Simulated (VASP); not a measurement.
Write the native input for VASP 6.6.1 that does the following.

```
Task                   : single point
Functional             : r2SCAN
Potentials or basis    : VASP PAW PBE potentials, release 64 (Be)
Cutoff                 : 520 eV
k mesh                 : 16 × 16 × 9
Occupations            : methfessel-paxton, width 1 eV
Spin                   : no spin polarisation
Dipole correction      : no
Further INCAR settings : ALGO = Normal; EDIFF = 1e-06; NBANDS = 9
```

Crystal: Be.

```
Be
1.0
     2.26460    0.00000    0.00000
    -1.13230    1.96120    0.00000
     0.00000    0.00000    3.56126
Be
2
Direct
  0.33333 0.66667 0.25000
  0.66667 0.33333 0.75000
```

The input as run:

POSCAR

```
Be
1.0
    2.2645998697      0.0000000000      0.0000000000
   -1.1322999349      1.9612010165      0.0000000000
    0.0000000000      0.0000000000      3.5612588026
Be
2
Direct
    0.3333333333      0.6666666667      0.2500000000
    0.6666666667      0.3333333333      0.7500000000
```

INCAR.step1

```
PREC     = Accurate       # precision mode
ENCUT    = 520            # plane-wave cutoff, eV
ISMEAR   = 1              # smearing method
SIGMA    = 1.0            # smearing width, eV
LREAL    = F              # projectors in reciprocal space
LASPH    = T              # aspherical terms in the spheres
NELM     = 100            # most SCF steps
NBANDS   = 9              # bands
GGA      = PE             # functional
ALGO     = Normal         # electronic algorithm
EDIFF    = 1E-4           # SCF threshold, eV
LWAVE    = T              # write WAVECAR
LCHARG   = F              # write CHGCAR
```

INCAR.step2

```
PREC     = Accurate       # precision mode
ENCUT    = 520            # plane-wave cutoff, eV
EDIFF    = 1E-6           # SCF threshold, eV
ISMEAR   = 1              # smearing method
SIGMA    = 1.0            # smearing width, eV
LREAL    = F              # projectors in reciprocal space
LASPH    = T              # aspherical terms in the spheres
NELM     = 100            # most SCF steps
ALGO     = Normal         # electronic algorithm
ISIF     = 2              # what is computed and relaxed
LWAVE    = F              # write WAVECAR
LCHARG   = F              # write CHGCAR
METAGGA  = R2SCAN         # meta-GGA
LMIXTAU  = T            
NBANDS   = 9              # bands
ISTART   = 1
```

KPOINTS

```
Automatic mesh
0
Gamma
  16 16 9
```

Potentials or basis: VASP PAW PBE potentials, release 64 (Be).

Launch:

```console
$ cat potpaw_PBE.64/Be/POTCAR > POTCAR
$ cp INCAR.step1 INCAR
$ mpirun -np 1 vasp_std > vasp.out
$ cp INCAR.step2 INCAR
$ mpirun -np 1 vasp_std > vasp.out
```

It gave:

| Quantity | Value |
| --- | --- |
| Pressure | -0.2 GPa |
| Band gap on the k mesh | zero (bands 2 and 3 overlap by 1.70 eV) |

Caveat: so wide a smearing shifts energies and pressures; the PAW data sets were made with another functional, which shifts forces and pressure a little.

It took 59 s on 1 thread of Intel(R) Xeon(R) Platinum 8488C (Sapphire Rapids), with other jobs on the host, peak memory 0.14 GiB.
